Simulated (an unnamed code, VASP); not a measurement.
**Cu in VASP and in the unnamed code**

```xyz
2
Lattice="2.5305 0.0000 0.0000 -1.2653 2.1915 0.0000 0.0000 0.0000 4.1299" Properties=species:S:1:pos:R:3 pbc="T T T"
Cu    0.0000    1.4610    1.1375
Cu    1.2653    0.7305    2.9924
```

Change from the starting cell: mode 6 (259.0 1/cm) frozen in, largest displacement +0.105 Å.

Alike in both runs: task single point; functional r2SCAN; k mesh 30 × 30 × 14; occupations gaussian, width 0.15 eV; no spin polarisation.

|  | VASP | unnamed code |
| --- | --- | --- |
| version | VASP 6.6.1 | unnamed code |
| potentials or method | VASP PAW PBE potentials, release 64 (Cu) | scalar-relativistic, plane waves, PAW |
| plane-wave cutoff (eV) | 520 | 500 |
| valence electrons in the cell | 22 | 38 |

VASP gave:

* gap on the k mesh at the Fermi level (eV): none
* pressure (GPa): 5.7
* traceless stress, the component that is largest in VASP (GPa): 3.37
* rms of the force components (eV/Å): 1.036

Problem. What did the unnamed code give for the same quantities?

Solution. gap on the k mesh at the Fermi level (eV): none; pressure (GPa): 5.0; traceless stress, the component that is largest in VASP (GPa): 3.48; rms of the force components (eV/Å): 1.020.

VASP's potentials were made for PBE, not for r2SCAN. Atom by atom the forces differ by 0.017 eV/Å (rms over components). A gap of «none» marks a metal or a gap that the smearing closes. VASP's potentials hold 22 valence electrons a cell and the unnamed code's 38, so a difference there can come from the potentials and not from the codes.

How long it took:

- unnamed code: 61 s of wall time on 2 threads of an Intel Xeon at 2.5 GHz (Skylake/Cascade Lake), started by `dft run input.yaml --threads 2 --pin off --max-ram 5120MiB --backend cpu --events-out ev --progress --plain --runs-dir out`.

Each run was timed once on a host shared with other jobs, which can slow it. A run may also have computed things that aren't shown. The unnamed code was a development build. These times show the scale of the cost.
